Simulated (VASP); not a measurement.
# MgTe (P6_3mc) in VASP: notebook

The runs below take MgTe through single point, relaxation of cell and atoms, with PBEsol.

Everything below comes from runs of VASP 6.6.1. Logs are shortened: lines on timing, memory, paths and dates and some standing lists are left out, and cuts for length are marked.

## (1) The cell of the first run

Symmetry: P6_3mc, No. 186, hexagonal system. Conventional cell: a = 4.562 Å, b = 4.562 Å, c = 7.408 Å, α = 90.00°, β = 90.00°, γ = 120.00°. Within 3.7 Å of Mg (site symmetry 3m) lie 4 Te at 2.79 Å. Te (site symmetry 3m) has 4 Mg at 2.79 Å within 3.7 Å.

## (2) Single point, PBEsol

File INCAR:

```
SYSTEM = MgTe
PREC = Accurate
ENCUT = 600
EDIFF = 1E-6
ISMEAR = 0
SIGMA = 0.02
LREAL = .FALSE.
LASPH = .TRUE.
NELM = 120
ALGO = Normal
ISIF = 2
LWAVE = .FALSE.
LCHARG = .FALSE.
GGA = PS
NBANDS = 16
GGA_COMPAT = .FALSE.
```

File KPOINTS:

```
regular mesh
0
G
  6 6 4
  0 0 0
```

File POSCAR:

```
MgTe
1.0
    4.5620277146      0.0000000000      0.0000000000
   -2.2810138573      3.9508318936      0.0000000000
    0.0000000000      0.0000000000      7.4079165982
Mg Te
2 2
Direct
    0.6666666667      0.3333333333      0.4989921008
    0.3333333333      0.6666666667      0.9989921008
    0.3333333333      0.6666666667      0.3760068992
    0.6666666667      0.3333333333      0.8760068992
```

Potentials or basis: VASP PAW PBE potentials, release 64 (Mg, Te).

On the command line:

```sh
$ cat potpaw_PBE.64/Mg/POTCAR potpaw_PBE.64/Te/POTCAR > POTCAR
$ mpirun -np 1 vasp_std > vasp.out
```

OUTCAR:

```text
SYSTEM = MgTe
   PREC = Accurate
   ENCUT = 600
   EDIFF = 1E-6
   ISMEAR = 0
   LREAL = .FALSE.
   LASPH = .TRUE.
   NELM = 120
   ISIF = 2
   GGA = PS

 ion  position               nearest neighbor table
   1  0.667  0.333  0.499-   3 2.79   3 2.79   3 2.79   4 2.79
   2  0.333  0.667  0.999-   4 2.79   4 2.79   4 2.79   3 2.79
   3  0.333  0.667  0.376-   1 2.79   1 2.79   1 2.79   2 2.79
   4  0.667  0.333  0.876-   2 2.79   2 2.79   2 2.79   1 2.79

  LATTYP: Found a hexagonal cell.
 ALAT       =     4.5620277146
 C/A-ratio  =     1.6238210422

  Lattice vectors:

 A1 = (   4.5620277146,   0.0000000000,   0.0000000000)
 A2 = (  -2.2810138573,   3.9508318936,   0.0000000000)
 A3 = (   0.0000000000,   0.0000000000,   7.4079165982)

Analysis of symmetry for initial positions (statically):
=====================================================================
 Subroutine PRICEL returns:
 Original cell was already a primitive cell.

 Routine SETGRP: Setting up the symmetry group for a
 hexagonal supercell.

 Subroutine GETGRP returns: Found 12 space group operations
 (whereof  6 operations were pure point group operations)
 out of a pool of 24 trial point group operations.

The static configuration has the point symmetry C_3v.
 The point group associated with its full space group is C_6v.

Analysis of symmetry for dynamics (positions and initial velocities):
=====================================================================
 Subroutine PRICEL returns:
 Original cell was already a primitive cell.

 Routine SETGRP: Setting up the symmetry group for a
 hexagonal supercell.

 Subroutine GETGRP returns: Found 12 space group operations
 (whereof  6 operations were pure point group operations)
 out of a pool of 24 trial point group operations.

The dynamic configuration has the point symmetry C_3v.
 The point group associated with its full space group is C_6v.

 Subroutine INISYM returns: Found 12 space group operations
 (whereof  6 operations are pure point group operations),
 and found     1 'primitive' translations

----------------------------------------------------------------------------------------

                                     Primitive cell

  volume of cell :     133.5188

  direct lattice vectors                    reciprocal lattice vectors
     4.562027715  0.000000000  0.000000000     0.219200773  0.126555625  0.000000000
    -2.281013857  3.950831894  0.000000000     0.000000000  0.253111250  0.000000000
     0.000000000  0.000000000  7.407916598     0.000000000  0.000000000  0.134990721

[... 86 lines left out ...]
   NSW    =      0    number of steps for IOM
   IBRION =     -1    ionic relax: 0-MD 1-quasi-New 2-CG
   NFREE  =      0    steps in history (QN), initial steepest desc. (CG)
   ISIF   =      2    stress and relaxation
   ISYM   =      2    0-nonsym 1-usesym 2-fastsym
   POTIM  = 0.5000    time-step for ionic-motion
   TEBEG  =    0.0;   TEEND  =   0.0 temperature during run
   PSTRESS=    0.0 pullay stress
   NELECT =      16.0000    total number of electrons
   NUPDOWN=      -1.0000    fix difference up-down
   EMIN   =  10.00;   EMAX   =-10.00  energy-range for DOS
   EFERMI =   0.00;   METHOD = LEGACY
   ISMEAR =     0;   SIGMA  =   0.02  broadening in eV -4-tet -1-fermi 0-gaus
   EFERMI_NEDOS =   21; number of points for ismear=-14 and -15
   IALGO  =     38    algorithm
   IMIX   =      4    mixing-type and parameters
     AMIX     =   0.40;   BMIX     =  1.00
     AMIX_MAG =   1.60;   BMIX_MAG =  1.00
  volume/ion in A,a.u.               =      33.38       225.26
  Fermi-wavevector in a.u.,A,eV,Ry     =   0.807112  1.525221  8.863247  0.651430
  Thomas-Fermi vector in A             =   1.915671
   LORBIT       =      0    0 simple, 1 ext, 2 COOP (PROOUT), +10 PAW based schemes
   GGA     = PS    functional components
   LHFCALC =     F    Hartree Fock is set to
   AEXX    =    0.0000 exact exchange contribution
   IVDW    =     0    specifies the selected vdW correction
   LEPSILON=     F    determine dielectric tensor
   LRPA    =     F    only Hartree local field effects (RPA)
 non-spin polarized calculation
 Gauss-broadening in eV      SIGMA  =   0.02
  energy-cutoff  :      600.00
  volume of cell :      133.52
 maximum number of plane-waves:      4506
   NGX = 19   NGY = 19   NGZ = 29

 number of electron      16.0000000 magnetization

 Free energy of the ion-electron system (eV)
  ---------------------------------------------------
  ext. energy  EPLUGINS =         0.00000000
  ---------------------------------------------------
  free energy    TOTEN  =       -13.79111277 eV

  energy without entropy =      -13.79111277  energy(sigma->0) =      -13.79111277

 E-fermi :   1.9964     XC(G=0):  -8.0341

 val. band max:        1.8957838733   @ k =   0.0000   0.0000   0.0000
 cond. band min:       4.2824201639   @ k =   0.0000   0.0000   0.0000
 fundamental gap:      2.3866362907
 Fermi energy:         1.9963885831

 k-point     1 :       0.0000    0.0000    0.0000
  band No.  band energies     occupation
      1      -8.3977      2.00000
      2      -7.7770      2.00000
      3      -1.4198      2.00000
      4       1.3778      2.00000
      5       1.3778      2.00000
      6       1.8721      2.00000
[... 376 lines left out ...]
      3      -1.1125      2.00000
      4      -1.1125      2.00000
      5      -0.1029      2.00000
      6      -0.1029      2.00000
[... 8 lines left out ...]
     15       9.1826      0.00000
     16       9.1826      0.00000

------------------------ aborting loop because EDIFF is reached ----------------------------------------

  FORCE on cell =-STRESS in cart. coord.  units (eV):
  Direction    XX          YY          ZZ          XY          YZ          ZX
  --------------------------------------------------------------------------------------
  -------------------------------------------------------------------------------------
  Total        0.0306539      0.0306539      0.0325799      0.0000000      0.0000000      0.0000000
  in kB        0.3678355      0.3678355      0.3909469      0.0000000      0.0000000      0.0000000
  external PRESSURE =       0.3755393 kB  Pullay stress =       0.0000000 kB

 VOLUME and BASIS-vectors are now :
 -----------------------------------------------------------------------------
  energy-cutoff  :      600.00
  volume of cell :      133.52
      direct lattice vectors                 reciprocal lattice vectors
     4.562027715  0.000000000  0.000000000     0.219200773  0.126555625  0.000000000
    -2.281013857  3.950831894  0.000000000     0.000000000  0.253111250  0.000000000
     0.000000000  0.000000000  7.407916598     0.000000000  0.000000000  0.134990721

 POSITION                                       TOTAL-FORCE (eV/Angst)
 -----------------------------------------------------------------------------------
      2.28101      1.31694      3.69649         0.000000     -0.000000      0.001494
     -0.00000      2.63389      7.40045         0.000000      0.000000      0.001494
     -0.00000      2.63389      2.78543         0.000000     -0.000000     -0.001494
      2.28101      1.31694      6.48939        -0.000000      0.000000     -0.001494
 -----------------------------------------------------------------------------------
    total drift:                               -0.000000     -0.000000     -0.000512

  FREE ENERGIE OF THE ION-ELECTRON SYSTEM (eV)
  ---------------------------------------------------
  free  energy   TOTEN  =       -13.7911127738 eV

  energy  without entropy=      -13.7911127738  energy(sigma->0) =      -13.79111277
```

OSZICAR:

```text
N       E                     dE             d eps       ncg     rms          rms(c)
DAV:   1     0.573688445354E+02    0.57369E+02   -0.56043E+03   672   0.846E+02
DAV:   2    -0.910344002279E+01   -0.66472E+02   -0.60359E+02   888   0.119E+02
DAV:   3    -0.141157665816E+02   -0.50123E+01   -0.49903E+01   912   0.349E+01
DAV:   4    -0.142174447006E+02   -0.10168E+00   -0.10167E+00   912   0.571E+00
DAV:   5    -0.142182643946E+02   -0.81969E-03   -0.81969E-03   928   0.483E-01    0.388E+00
DAV:   6    -0.138550596169E+02    0.36320E+00   -0.38698E-01   728   0.255E+00    0.254E+00
DAV:   7    -0.137897923689E+02    0.65267E-01   -0.28013E-01   840   0.216E+00    0.118E+00
DAV:   8    -0.137910622175E+02   -0.12698E-02   -0.15356E-02   712   0.602E-01    0.187E-01
DAV:   9    -0.137909481034E+02    0.11411E-03   -0.50494E-04   888   0.131E-01    0.105E-01
DAV:  10    -0.137911178832E+02   -0.16978E-03   -0.22537E-04   744   0.731E-02    0.177E-02
DAV:  11    -0.137911112432E+02    0.66400E-05   -0.28277E-05   896   0.226E-02    0.116E-02
DAV:  12    -0.137911127186E+02   -0.14754E-05   -0.43126E-06   736   0.102E-02    0.646E-03
DAV:  13    -0.137911127738E+02   -0.55155E-07   -0.48476E-07   600   0.323E-03
   1 F= -.13791113E+02 E0= -.13791113E+02  d E =-.803570E-15
```

Wall time 43 s (1 thread of Intel Xeon 6975P-C, shared host); peak memory 0.28 GiB.

Results:

```yaml
Free_energy: -13.7911 eV
Pressure: 0.0 GPa
Band_gap_on_the_k_mesh: 2.39 eV, direct
```

Caveat: the PAW data sets were made with another functional, which shifts forces and pressure a little; spin-orbit coupling is left out, which moves the levels of the heavy elements.

## (3) Relaxation of cell and atoms, PBEsol

File INCAR:

```
PREC     = Accurate       # precision mode
ENCUT    = 600            # plane-wave cutoff, eV
EDIFF    = 1E-7           # SCF threshold, eV
ISMEAR   = 0              # smearing method
SIGMA    = 0.02           # smearing width, eV
LREAL    = False          # projectors in reciprocal space
LASPH    = True           # aspherical terms in the spheres
NELM     = 120            # most SCF steps
ALGO     = Normal         # electronic algorithm
ISIF     = 3              # what is computed and relaxed
LWAVE    = False          # write WAVECAR
LCHARG   = False          # write CHGCAR
GGA      = PS             # functional
IBRION   = 2              # ionic algorithm
NSW      = 80             # ionic steps
EDIFFG   = -0.01          # ionic threshold
GGA_COMPAT= False        
NELMIN   = 4
```

File KPOINTS:

```
regular mesh
0
Gamma
  6 6 4
```

POSCAR is that of step 2.

Potentials or basis: VASP PAW PBE potentials, release 64 (Mg, Te).

On the command line:

```sh
$ cat potpaw_PBE.64/Mg/POTCAR potpaw_PBE.64/Te/POTCAR > POTCAR
$ mpirun -np 1 vasp_std > vasp.out
```

Wall time 34 s (1 thread of Intel Xeon 6975P-C, shared host); peak memory 0.28 GiB.

Results (log left out):

- Free energy: -13.7911 eV
- Pressure after relaxing: 0.0 GPa
- Band gap on the k mesh: 2.39 eV, direct

Final structure:
```xyz
4
Lattice="4.5620 0.0000 0.0000 -2.2810 3.9508 0.0000 0.0000 0.0000 7.4079" Properties=species:S:1:pos:R:3 pbc="T T T"
Mg    2.2810    1.3169    3.6965
Mg    0.0000    2.6339    7.4005
Te    0.0000    2.6339    2.7854
Te    2.2810    1.3169    6.4894
```

Levels at points of the mesh, in eV from the valence-band top:
```
           k point  band 6  band 7  band 8  band 9  band 10  band 11
(0.00, 0.00, 0.00)   -0.02   -0.02    0.00    2.39     2.90     5.23
(0.50, 0.00, 0.00)   -1.27   -1.04   -0.47    3.06     3.80     4.19
(0.00, 0.00, 0.50)   -0.28   -0.28   -0.28    3.39     3.39     5.48
(0.50, 0.00, 0.50)   -0.91   -0.91   -0.91    3.13     3.13     4.19
```

Caveat: the relaxation stopped at its first step, so nothing moved; the PAW data sets were made with another functional, which shifts forces and pressure a little; spin-orbit coupling is left out, which moves the levels of the heavy elements.
